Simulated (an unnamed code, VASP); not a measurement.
**Two plane-wave programs on AlGaAs2**

The input INCAR:

```
SYSTEM = AlGaAs2
PREC = Accurate ; ENCUT = 500
EDIFF = 1E-6 ; ISMEAR = 0
SIGMA = 0.05 ; LREAL = .False.
LASPH = .True. ; NELM = 120
ALGO = Normal ; ISIF = 2
LWAVE = .False. ; LCHARG = .False.
GGA = PS ; NBANDS = 21
GGA_COMPAT = .False.
```

File KPOINTS:

```
Automatic mesh
0
Gamma
  12 12 12
  0 0 0
```

Contents of POSCAR:

```
AlGaAs2
1.0
    2.0042694193      1.1571654887      6.5443087518
   -2.0042694193      1.1571654887      6.5443087518
    0.0000000000     -2.3143309775      6.5443087518
Al Ga As
1 1 2
Direct
    0.9997717125      0.9997717125      0.9997717125
    0.5086248598      0.5086248598      0.5086248598
    0.1250009007      0.1250009007      0.1250009007
    0.6250943652      0.6250943652      0.6250943652
```

Input for the unnamed code:

```yaml
crystal:
  lattice:
    - [2.0042694193, 1.1571654887, 6.5443087518]
    - [-2.0042694193, 1.1571654887, 6.5443087518]
    - [0.0, -2.3143309775, 6.5443087518]
  atoms:
    - { symbol: Al, position: [0.9997717125, 0.9997717125, 0.9997717125] }
    - { symbol: Ga, position: [0.5086248598, 0.5086248598, 0.5086248598] }
    - { symbol: As, position: [0.1250009007, 0.1250009007, 0.1250009007] }
    - { symbol: As, position: [0.6250943652, 0.6250943652, 0.6250943652] }
basis:
  ecutwfc: 420
kpoints:
  mp_grid: { grid: [12, 12, 12] }
hamiltonian:
  xc: pbesol
scf:
  occupations: { method: gaussian, width: 0.05 }
output:
  forces: true
  stress: true
  eigenvalues: true
```

Alike in both runs: task single point; functional PBEsol; k mesh 12 × 12 × 12; occupations gaussian, width 0.05 eV; no spin polarisation.

|  | VASP | unnamed code |
| --- | --- | --- |
| version | VASP 6.6.1 | unnamed code |
| potentials or method | VASP PAW PBE potentials, release 64 (Al, Ga_d, As) | scalar-relativistic, plane waves, PAW |
| plane-wave cutoff (eV) | 500 | 420 |
| valence electrons in the cell | 26 | 46 |

```csv
,VASP,unnamed code,unnamed code less VASP
gap on the k mesh at the Fermi level (eV),0.78,0.77,-0.010
least direct gap on the mesh (eV),0.78,0.77,-0.010
pressure (GPa),0.7,0.5,-0.23
"traceless stress, the component that is largest in VASP (GPa)",3.26,3.23,-0.026
rms of the force components (eV/Å),0.782,0.778,-0.0047
```

VASP's potentials were made for PBE, not for PBEsol. Atom by atom the forces differ by 0.005 eV/Å (rms over components). VASP's potentials hold 26 valence electrons a cell and the unnamed code's 46, so a difference there can come from the potentials and not from the codes.

Run times:

- unnamed code: 13 s of wall time on 1 thread of an AMD EPYC 9R45 (Zen 5), started by `dft run input.yaml --threads 1 --pin off --max-ram 2560MiB --backend cpu --events-out ev --progress --plain --runs-dir out`.

Each run was timed once on a host shared with other jobs, which can slow it. A run may also have computed things that aren't shown. The unnamed code was a development build. These times show the scale of the cost.
